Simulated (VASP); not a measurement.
Write the native input for VASP 6.6.1 that does the following.

```
Task                   : single point
Functional             : r2SCAN
Potentials or basis    : VASP PAW PBE potentials, release 64 (Tl_d, Cl)
Cutoff                 : 550 eV
k mesh                 : 7 × 7 × 7
Occupations            : fermi-dirac, width 0.05 eV
Spin                   : no spin polarisation
Dipole correction      : no
Further INCAR settings : ALGO = Normal; EDIFF = 1e-06; NBANDS = 17
```

Crystal: TlCl.

```
CELL_PARAMETERS angstrom
3.78218 0.00000 0.00000
0.00000 3.78218 0.00000
0.00000 0.00000 3.78218
ATOMIC_POSITIONS crystal
Tl 0.00000 0.00000 0.00000
Cl 0.50000 0.50000 0.50000
```

One way to write it, as run:

POSCAR

```
TlCl
1.0
    3.7821828372      0.0000000000      0.0000000000
    0.0000000000      3.7821828372      0.0000000000
    0.0000000000      0.0000000000      3.7821828372
Tl Cl
1 1
Direct
    0.0000000000      0.0000000000      0.0000000000
    0.5000000000      0.5000000000      0.5000000000
```

INCAR.step1

```
SYSTEM = TlCl
PREC     = Accurate       ! precision mode
ENCUT    = 550            ! plane-wave cutoff, eV
ISMEAR   = -1             ! smearing method
SIGMA    = 0.05           ! smearing width, eV
LREAL    = .FALSE.        ! projectors in reciprocal space
LASPH    = .TRUE.         ! aspherical terms in the spheres
NELM     = 120            ! most SCF steps
NBANDS   = 17             ! bands
GGA      = PE             ! functional
ALGO     = Normal         ! electronic algorithm
EDIFF    = 1E-5           ! SCF threshold, eV
LWAVE    = .TRUE.         ! write WAVECAR
LCHARG   = .FALSE.        ! write CHGCAR
GGA_COMPAT= .FALSE.
```

INCAR.step2

```
SYSTEM = TlCl
PREC     = Accurate       ! precision mode
ENCUT    = 550            ! plane-wave cutoff, eV
EDIFF    = 1E-6           ! SCF threshold, eV
ISMEAR   = -1             ! smearing method
SIGMA    = 0.05           ! smearing width, eV
LREAL    = .FALSE.        ! projectors in reciprocal space
LASPH    = .TRUE.         ! aspherical terms in the spheres
NELM     = 120            ! most SCF steps
ALGO     = Normal         ! electronic algorithm
ISIF     = 2              ! what is computed and relaxed
LWAVE    = .FALSE.        ! write WAVECAR
LCHARG   = .FALSE.        ! write CHGCAR
METAGGA  = R2SCAN         ! meta-GGA
LMIXTAU  = .TRUE.       
NBANDS   = 17             ! bands
ISTART   = 1            
GGA_COMPAT= .FALSE.
```

KPOINTS

```
Automatic mesh
0
G
  7 7 7
  0 0 0
```

Potentials or basis: VASP PAW PBE potentials, release 64 (Tl_d, Cl).

Launch:

```bash
$ cat potpaw_PBE.64/Tl_d/POTCAR potpaw_PBE.64/Cl/POTCAR > POTCAR
$ cp INCAR.step1 INCAR
$ mpirun -np 1 vasp_std > vasp.out
$ cp INCAR.step2 INCAR
$ mpirun -np 1 vasp_std > vasp.out
```

Results of the run:

```yaml
Pressure: 1.3 GPa
Band_gap_on_the_k_mesh: 2.89 eV
```

Caveat: the PAW data sets were made with another functional, which shifts forces and pressure a little; spin-orbit coupling is left out, which moves the levels of the heavy elements; an odd mesh through Γ misses points on the zone boundary, where band edges can lie.

Run time: 56 s on 1 thread of Intel(R) Xeon(R) Platinum 8488C (Sapphire Rapids), on a shared host, peak memory 0.17 GiB.
